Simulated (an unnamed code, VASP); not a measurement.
CuI: VASP beside the unnamed code

```
Cu I
1.0
     3.81358    0.00000    0.00000
    -1.90679    3.30266    0.00000
     0.00000    0.00000   10.14501
Cu I
2 2
Direct
  0.33333 0.66667 0.25000
  0.66667 0.33333 0.75000
  0.33333 0.66667 0.75000
  0.66667 0.33333 0.25000
```

Alike in both runs: task relaxation of cell and atoms; functional PBE; k mesh 6 × 6 × 2; occupations gaussian, width 0.1 eV; no spin polarisation.

|  | VASP | unnamed code |
| --- | --- | --- |
| version | VASP 6.6.1 | unnamed code |
| potentials or method | VASP PAW PBE potentials, release 64 (Cu, I) | scalar-relativistic, plane waves, PAW |
| plane-wave cutoff (eV) | 600 | 420 |
| valence electrons in the cell | 36 | 72 |

```tsv
	VASP	unnamed code	unnamed code less VASP
gap on the k mesh at the Fermi level, each at its own relaxed structure (eV)	1.24	1.16	-0.085
relaxed volume (Å³/atom)	42.08	34.10	-7.983
relaxed length of the cell vector where the two differ most in proportion (Å)	10.142	8.201	-1.9408
```

One of these differences is far larger than is usual between the two programs; its cause wasn't traced. VASP's potentials hold 36 valence electrons a cell and the unnamed code's 72, so a difference there can come from the potentials and not from the codes.

Spin-orbit coupling is off throughout. Noted on VASP's run: the volume moved by over 15 %.

Run times:

|  | VASP | unnamed code |
| --- | --- | --- |
| wall time | not given | 37 s |
| run on | 1 core | 1 thread |
| processor | virtual AMD Turin | Intel Xeon 6975P-C (Granite Rapids) |
| launch command | `mpirun -np 1 vasp_std > vasp.out` | `dft run input.yaml --threads 1 --pin off --max-ram 2560MiB --backend cpu --events-out ev --progress --plain --runs-dir out` |

Each run was timed once on a shared host, so it is rough. The unnamed code's time covers its whole relaxation, of 13 steps. The unnamed code was a development build. These times show the scale of the cost.
